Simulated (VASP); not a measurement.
Input of a VASP 6.6.1 run:

INCAR

```
SYSTEM = HfSiO4
ALGO = Normal
EDIFF = 1E-6
ENCUT = 600
GGA = PE
GGA_COMPAT = .FALSE.
ISIF = 2
ISMEAR = 0
LASPH = .TRUE.
LCHARG = .FALSE.
LREAL = .FALSE.
LWAVE = .FALSE.
NBANDS = 28
NELM = 120
PREC = Accurate
SIGMA = 0.15
```

File KPOINTS:

```
k-points
0
G
  4 4 4
  0 0 0
```

Contents of POSCAR:

```
HfSiO4
1.0
   -1.8762520461      1.8762520461      4.9301367971
    1.8762520461     -1.8762520461      4.9301367971
    1.8762520461      1.8762520461     -4.9301367971
Hf Si O
1 1 4
Direct
    0.2500000000      0.7500000000      0.5000000000
    0.5000000000      0.5000000000      0.0000000000
    0.0296304739      0.5296304739      0.5000000000
    0.6778195964      0.6778195964      0.0000000000
    0.4703695261      0.9703695261      0.5000000000
    0.3221804036      0.3221804036      0.0000000000
```

Potentials or basis: VASP PAW PBE potentials, release 64 (Hf_pv, Si, O).

Run with:

```console
$ cat potpaw_PBE.64/Hf_pv/POTCAR potpaw_PBE.64/Si/POTCAR potpaw_PBE.64/O/POTCAR > POTCAR
$ mpirun -np 1 vasp_std > vasp.out
```

(1) Estimate the largest force.

(2) Estimate the pressure.

(3) Estimate the band gap on the k mesh.

## Answers

(1) 0.139 eV/Å.

(2) -1.6 GPa.

(3) 3.98 eV (least direct gap 3.98 eV).

Caveat: the k points lie up to 0.45 Å⁻¹ apart; spin-orbit coupling is left out, which moves the levels of the heavy elements.

The PBE single point behind this (6 atoms in its input) needed 67 s of wall time on one MPI rank of Intel Xeon (Emerald Rapids). The host was shared with other jobs, which can slow a run.
